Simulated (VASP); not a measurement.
# WF2 (P4_2/mnm) in VASP: single point with PBE+U

Aim: the single point of WF2 with PBE+U.

Program: VASP 6.6.1. These are calculated values, not measurements. Logs are shortened: lines on timing, memory, paths and dates and some standing lists are left out, and cuts for length are marked.

## (1) The cell of the first run

It takes space group P4_2/mnm (No. 136, tetragonal). Conventional cell: a = 4.570 Å, b = 4.570 Å, c = 3.844 Å, α = 90.00°, β = 90.00°, γ = 90.00°. Within 2.7 Å of W (site symmetry mmm) lie 6 F at 2.00 to 2.28 Å. F (site symmetry m2m) has 3 W at 2.00 to 2.28 Å and 1 F at 2.46 Å within 2.7 Å.

## (2) Single point, PBE+U

File INCAR:

```
  PREC = Accurate
  ENCUT = 600
  EDIFF = 1E-6
  ISMEAR = 0
  SIGMA = 0.1
  LREAL = False
  LASPH = True
  NELM = 200
  ALGO = Normal
  ISIF = 2
  LWAVE = False
  LCHARG = False
  LMAXMIX = 4
  LDAU = True
  LDAUTYPE = 2
  LDAUL = 2 -1
  LDAUU = 6.2 0
  LDAUJ = 0 0
  LDAUPRINT = 1
  GGA = PE
  NBANDS = 37
  GGA_COMPAT = False
```

File KPOINTS:

```
regular mesh
0
Gamma
  8 8 8
```

File POSCAR:

```
WF2
1.0
    4.5698041278      0.0000000000      0.0000000000
    0.0000000000      4.5698041278      0.0000000000
    0.0000000000      0.0000000000      3.8443839729
W F
2 4
Direct
    0.0000000000      0.0000000000      0.0000000000
    0.5000000000      0.5000000000      0.5000000000
    0.3097010678      0.3097010678      0.0000000000
    0.6902989322      0.6902989322      0.0000000000
    0.8097010678      0.1902989322      0.5000000000
    0.1902989322      0.8097010678      0.5000000000
```

Potentials or basis: VASP PAW PBE potentials, release 64 (W_sv, F).

Command:

```console
$ cat potpaw_PBE.64/W_sv/POTCAR potpaw_PBE.64/F/POTCAR > POTCAR
$ mpirun -np 1 vasp_std > vasp.out
```

OUTCAR:

```text
PREC = Accurate
   ENCUT = 600
   EDIFF = 1E-6
   ISMEAR = 0
   LREAL = False
   LASPH = True
   NELM = 200
   ISIF = 2
   GGA = PE

 ion  position               nearest neighbor table
   1  0.000  0.000  0.000-   3 2.00   4 2.00   5 2.28   6 2.28   5 2.28   6 2.28
   2  0.500  0.500  0.500-   5 2.00   6 2.00   3 2.28   4 2.28   3 2.28   4 2.28
   3  0.310  0.310  0.000-   1 2.00   2 2.28   2 2.28
   4  0.690  0.690  0.000-   1 2.00   2 2.28   2 2.28
   5  0.810  0.190  0.500-   2 2.00   1 2.28   1 2.28
   6  0.190  0.810  0.500-   2 2.00   1 2.28   1 2.28

  LATTYP: Found a simple tetragonal cell.
 ALAT       =     4.5698041278
 C/A-ratio  =     0.8412579326

  Lattice vectors:

 A1 = (   4.5698041278,   0.0000000000,   0.0000000000)
 A2 = (   0.0000000000,   4.5698041278,   0.0000000000)
 A3 = (   0.0000000000,   0.0000000000,   3.8443839729)

Analysis of symmetry for initial positions (statically):
=====================================================================
 Subroutine PRICEL returns:
 Original cell was already a primitive cell.

 Routine SETGRP: Setting up the symmetry group for a
 simple tetragonal supercell.

 Subroutine GETGRP returns: Found 16 space group operations
 (whereof  8 operations were pure point group operations)
 out of a pool of 16 trial point group operations.

The static configuration has the point symmetry D_2h.
 The point group associated with its full space group is D_4h.

Analysis of symmetry for dynamics (positions and initial velocities):
=====================================================================
 Subroutine PRICEL returns:
 Original cell was already a primitive cell.

 Routine SETGRP: Setting up the symmetry group for a
 simple tetragonal supercell.

 Subroutine GETGRP returns: Found 16 space group operations
 (whereof  8 operations were pure point group operations)
 out of a pool of 16 trial point group operations.

The dynamic configuration has the point symmetry D_2h.
 The point group associated with its full space group is D_4h.

 Subroutine INISYM returns: Found 16 space group operations
 (whereof  8 operations are pure point group operations),
 and found     1 'primitive' translations

----------------------------------------------------------------------------------------

                                     Primitive cell

  volume of cell :      80.2827

  direct lattice vectors                    reciprocal lattice vectors
     4.569804128  0.000000000  0.000000000     0.218827760  0.000000000  0.000000000
     0.000000000  4.569804128  0.000000000     0.000000000  0.218827760  0.000000000
     0.000000000  0.000000000  3.844383973     0.000000000  0.000000000  0.260119699

  length of vectors
     4.569804128  4.569804128  3.844383973     0.218827760  0.218827760  0.260119699

  position of ions in fractional coordinates (direct lattice)
     0.000000000  0.000000000  0.000000000
     0.500000000  0.500000000  0.500000000
     0.309701068  0.309701068  0.000000000
     0.690298932  0.690298932  0.000000000
     0.809701068  0.190298932  0.500000000
     0.190298932  0.809701068  0.500000000

  ion indices of the primitive-cell ions
   primitive index   ion index
                 1           1
                 2           2
                 3           3
                 4           4
                 5           5
                 6           6

[... 108 lines left out ...]
  energy-cutoff  :      600.00
  volume of cell :       80.28
 maximum number of plane-waves:      2715
 NGX is ok and might be reduce to    40

atom =   1  type =  1  l = 2

 onsite density matrix

spin component  1

  0.4569  0.0000  0.2817  0.0000 -0.0000
  0.0000  0.4426  0.0000  0.3848  0.0000
  0.2817  0.0000  0.3683  0.0000 -0.0000
  0.0000  0.3848  0.0000  0.4426  0.0000
 -0.0000  0.0000 -0.0000  0.0000  0.0356

spin component  2

  0.4569  0.0000  0.2817  0.0000 -0.0000
  0.0000  0.4426  0.0000  0.3848  0.0000
  0.2817  0.0000  0.3683  0.0000 -0.0000
  0.0000  0.3848  0.0000  0.4426  0.0000
 -0.0000  0.0000 -0.0000  0.0000  0.0356

 occupancies and eigenvectors

  o =  0.0356  v =  0.0000 -0.0000 -0.0000  0.0000 -1.0000  0.0000  0.0000  0.0000  0.0000  0.0000      0.0000  0.0000  0.0000  0.0000  0.0000  0.0000  0.0000  0.0000  0.0000  0.0000
  o =  0.0356  v =  0.0000  0.0000  0.0000  0.0000  0.0000  0.0000 -0.0000 -0.0000  0.0000 -1.0000      0.0000  0.0000  0.0000  0.0000  0.0000  0.0000  0.0000  0.0000  0.0000  0.0000
  o =  0.0578  v =  0.0000  0.7071  0.0000 -0.7071 -0.0000  0.0000  0.0000  0.0000  0.0000  0.0000      0.0000  0.0000  0.0000  0.0000  0.0000  0.0000  0.0000  0.0000  0.0000  0.0000
  o =  0.0578  v =  0.0000  0.0000  0.0000  0.0000  0.0000  0.0000  0.7071  0.0000 -0.7071 -0.0000      0.0000  0.0000  0.0000  0.0000  0.0000  0.0000  0.0000  0.0000  0.0000  0.0000
  o =  0.1275  v =  0.0000  0.0000  0.0000  0.0000  0.0000 -0.6499  0.0000  0.7600  0.0000 -0.0000      0.0000  0.0000  0.0000  0.0000  0.0000  0.0000  0.0000  0.0000  0.0000  0.0000
  o =  0.1275  v = -0.6499  0.0000  0.7600  0.0000 -0.0000  0.0000  0.0000  0.0000  0.0000  0.0000      0.0000  0.0000  0.0000  0.0000  0.0000  0.0000  0.0000  0.0000  0.0000  0.0000
  o =  0.6978  v = -0.7600  0.0000 -0.6499  0.0000  0.0000  0.0000  0.0000  0.0000  0.0000  0.0000      0.0000  0.0000  0.0000  0.0000  0.0000  0.0000  0.0000  0.0000  0.0000  0.0000
  o =  0.6978  v =  0.0000  0.0000  0.0000  0.0000  0.0000 -0.7600  0.0000 -0.6499  0.0000  0.0000      0.0000  0.0000  0.0000  0.0000  0.0000  0.0000  0.0000  0.0000  0.0000  0.0000
  o =  0.8275  v =  0.0000  0.0000  0.0000  0.0000  0.0000  0.0000  0.7071  0.0000  0.7071 -0.0000      0.0000  0.0000  0.0000  0.0000  0.0000  0.0000  0.0000  0.0000  0.0000  0.0000
  o =  0.8275  v =  0.0000  0.7071  0.0000  0.7071 -0.0000  0.0000  0.0000  0.0000  0.0000  0.0000      0.0000  0.0000  0.0000  0.0000  0.0000  0.0000  0.0000  0.0000  0.0000  0.0000

atom =   2  type =  1  l = 2

 onsite density matrix

spin component  1

  0.4569  0.0000 -0.2817  0.0000  0.0000
  0.0000  0.4426  0.0000 -0.3848  0.0000
 -0.2817  0.0000  0.3683  0.0000  0.0000
  0.0000 -0.3848  0.0000  0.4426  0.0000
  0.0000  0.0000  0.0000  0.0000  0.0356

spin component  2

  0.4569  0.0000 -0.2817  0.0000  0.0000
  0.0000  0.4426  0.0000 -0.3848  0.0000
 -0.2817  0.0000  0.3683  0.0000  0.0000
  0.0000 -0.3848  0.0000  0.4426  0.0000
  0.0000  0.0000  0.0000  0.0000  0.0356

 occupancies and eigenvectors

  o =  0.0356  v =  0.0000  0.0000  0.0000  0.0000 -1.0000  0.0000  0.0000  0.0000  0.0000  0.0000      0.0000  0.0000  0.0000  0.0000  0.0000  0.0000  0.0000  0.0000  0.0000  0.0000
  o =  0.0356  v =  0.0000  0.0000  0.0000  0.0000  0.0000  0.0000  0.0000  0.0000  0.0000 -1.0000      0.0000  0.0000  0.0000  0.0000  0.0000  0.0000  0.0000  0.0000  0.0000  0.0000
  o =  0.0578  v =  0.0000  0.7071  0.0000  0.7071  0.0000  0.0000  0.0000  0.0000  0.0000  0.0000      0.0000  0.0000  0.0000  0.0000  0.0000  0.0000  0.0000  0.0000  0.0000  0.0000
  o =  0.0578  v =  0.0000  0.0000  0.0000  0.0000  0.0000  0.0000  0.7071  0.0000  0.7071  0.0000      0.0000  0.0000  0.0000  0.0000  0.0000  0.0000  0.0000  0.0000  0.0000  0.0000
  o =  0.1275  v =  0.0000  0.0000  0.0000  0.0000  0.0000 -0.6499  0.0000 -0.7600  0.0000 -0.0000      0.0000  0.0000  0.0000  0.0000  0.0000  0.0000  0.0000  0.0000  0.0000  0.0000
  o =  0.1275  v = -0.6499  0.0000 -0.7600  0.0000 -0.0000  0.0000  0.0000  0.0000  0.0000  0.0000      0.0000  0.0000  0.0000  0.0000  0.0000  0.0000  0.0000  0.0000  0.0000  0.0000
  o =  0.6978  v = -0.7600 -0.0000  0.6499  0.0000  0.0000  0.0000  0.0000  0.0000  0.0000  0.0000      0.0000  0.0000  0.0000  0.0000  0.0000  0.0000  0.0000  0.0000  0.0000  0.0000
  o =  0.6978  v =  0.0000  0.0000  0.0000  0.0000  0.0000 -0.7600 -0.0000  0.6499  0.0000  0.0000      0.0000  0.0000  0.0000  0.0000  0.0000  0.0000  0.0000  0.0000  0.0000  0.0000
  o =  0.8275  v =  0.0000  0.0000  0.0000  0.0000  0.0000  0.0000  0.7071  0.0000 -0.7071  0.0000      0.0000  0.0000  0.0000  0.0000  0.0000  0.0000  0.0000  0.0000  0.0000  0.0000
  o =  0.8275  v =  0.0000  0.7071  0.0000 -0.7071  0.0000  0.0000  0.0000  0.0000  0.0000  0.0000      0.0000  0.0000  0.0000  0.0000  0.0000  0.0000  0.0000  0.0000  0.0000  0.0000

 number of electron      55.9999991 magnetization

 Free energy of the ion-electron system (eV)
  ---------------------------------------------------
  ext. energy  EPLUGINS =         0.00000000
  ---------------------------------------------------
  free energy    TOTEN  =       -26.64061394 eV

  energy without entropy =      -26.64061394  energy(sigma->0) =      -26.64061394

 E-fermi :   6.5153     XC(G=0): -10.7943

 val. band max:        6.0380565684   @ k =   0.2500   0.2500   0.5000
 cond. band min:       7.1006100233   @ k =   0.0000   0.0000   0.0000
 fundamental gap:      1.0625534549
 Fermi energy:         6.5153442966

 k-point     1 :       0.0000    0.0000    0.0000
  band No.  band energies     occupation
      1     -68.0873      2.00000
      2     -68.0841      2.00000
      3     -32.6719      2.00000
      4     -32.6719      2.00000
      5     -32.5087      2.00000
      6     -32.5087      2.00000
[... 949 lines left out ...]
     36      12.0122      0.00000
     37      14.0900      0.00000

 [... further k-points ...]

------------------------ aborting loop because EDIFF is reached ----------------------------------------

  FORCE on cell =-STRESS in cart. coord.  units (eV):
  Direction    XX          YY          ZZ          XY          YZ          ZX
  --------------------------------------------------------------------------------------
  -------------------------------------------------------------------------------------
  Total       11.1493423     11.1493423      0.3892684      0.0000000      0.0000000      0.0000000
  in kB      222.5040406    222.5040406      7.7685122      0.0000000      0.0000000      0.0000000
  external PRESSURE =     150.9255311 kB  Pullay stress =       0.0000000 kB

 VOLUME and BASIS-vectors are now :
 -----------------------------------------------------------------------------
  energy-cutoff  :      600.00
  volume of cell :       80.28
      direct lattice vectors                 reciprocal lattice vectors
     4.569804128  0.000000000  0.000000000     0.218827760  0.000000000  0.000000000
     0.000000000  4.569804128  0.000000000     0.000000000  0.218827760  0.000000000
     0.000000000  0.000000000  3.844383973     0.000000000  0.000000000  0.260119699

 POSITION                                       TOTAL-FORCE (eV/Angst)
 -----------------------------------------------------------------------------------
      0.00000      0.00000      0.00000         0.000000      0.000000      0.000000
      2.28490      2.28490      1.92219         0.000000      0.000000      0.000000
      1.41527      1.41527      0.00000         1.434487      1.434487     -0.000000
      3.15453      3.15453      0.00000        -1.434487     -1.434487      0.000000
      3.70018      0.86963      1.92219         1.434487     -1.434487      0.000000
      0.86963      3.70018      1.92219        -1.434487      1.434487     -0.000000
 -----------------------------------------------------------------------------------
    total drift:                                0.000000     -0.000000     -0.000000

  FREE ENERGIE OF THE ION-ELECTRON SYSTEM (eV)
  ---------------------------------------------------
  free  energy   TOTEN  =       -26.6406139443 eV

  energy  without entropy=      -26.6406139443  energy(sigma->0) =      -26.64061394
```

It took 5.3 min on 1 thread of Oxide Virtual Turin-like, shared host; peak memory 0.32 GiB.

Results:

| Quantity | Value |
| --- | --- |
| Free energy | -26.6406 eV |
| Pressure | 15.1 GPa |
| Largest force | 2.029 eV/Å |
| Band gap on the k mesh | 1.06 eV (least direct gap 1.83 eV) |

Forces on the atoms (eV/Å):
```
W    0.000  0.000  0.000
W    0.000  0.000  0.000
F    1.434  1.434  0.000
F   -1.434 -1.434  0.000
F    1.434 -1.434  0.000
F   -1.434  1.434  0.000
```

Eigenvalues of the final occupation matrices:
```
    site  spin  trace               eigenvalues
site 1 d     1   1.75  0.04 0.06 0.13 0.70 0.83
site 1 d     2   1.75  0.04 0.06 0.13 0.70 0.83
site 2 d     1   1.75  0.04 0.06 0.13 0.70 0.83
site 2 d     2   1.75  0.04 0.06 0.13 0.70 0.83
```

Caveat: the stress differs along the axes, from 1 to 22 GPa; spin-orbit coupling is left out, which moves the levels of the heavy elements; forces of over 1 eV/Å act on the atoms, so gaps and moduli don't describe the material at rest.
